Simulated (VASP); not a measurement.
Write the native input for VASP 6.6.1 that does the following.

```yaml
Task: relaxation of the atoms
Functional: PBEsol
Potentials_or_basis: VASP PAW PBE potentials, release 64 (K_sv, Ta_pv, O)
Cutoff: 520 eV
k_mesh: 6 × 6 × 6
Occupations: fermi-dirac, width 0.02 eV
Spin: no spin polarisation
Dipole_correction: no
Further_INCAR_settings: ALGO = Normal; EDIFF = 1e-07; IBRION = 2; EDIFFG = -0.015; NSW = 80
```

The structure of KTaO3 lies in POSCAR:

```
KTaO3
1.0
    4.0147133525      0.0000000000      0.0000000000
    0.0000000000      4.0147133525      0.0000000000
    0.0000000000      0.0000000000      4.0147133525
K Ta O
1 1 3
Direct
    0.5000000000      0.5000000000      0.5000000000
    0.0000000000      0.0000000000      0.0000000000
    0.5000000000      0.0000000000      0.0000000000
    0.0000000000      0.5000000000      0.0000000000
    0.0000000000      0.0000000000      0.5000000000
```

These files were run (other wordings do the same):

INCAR

```
PREC = Accurate ; ENCUT = 520
EDIFF = 1E-7 ; ISMEAR = -1
SIGMA = 0.02 ; LREAL = False
LASPH = True ; NELM = 120
ALGO = Normal ; ISIF = 2
LWAVE = False ; LCHARG = False
GGA = PS ; IBRION = 2
NSW = 80 ; EDIFFG = -0.015
GGA_COMPAT = False ; NELMIN = 4
```

KPOINTS

```
regular mesh
0
Gamma
  6 6 6
```

Potentials or basis: VASP PAW PBE potentials, release 64 (K_sv, Ta_pv, O).

Run with:

```sh
$ cat potpaw_PBE.64/K_sv/POTCAR potpaw_PBE.64/Ta_pv/POTCAR potpaw_PBE.64/O/POTCAR > POTCAR
$ mpirun -np 1 vasp_std > vasp.out
```

Results of the run:

The pressure after relaxing is -3.6 GPa and the band gap on the k mesh is 2.04 eV (least direct gap 2.67 eV).

Caveat: the relaxation stopped at its first step, so nothing moved; the PAW data sets were made with another functional, which shifts forces and pressure a little; spin-orbit coupling is left out, which moves the levels of the heavy elements.

It took 27 s on 1 thread of Oxide Virtual Turin-like Processor, on a shared host, peak memory 0.15 GiB.
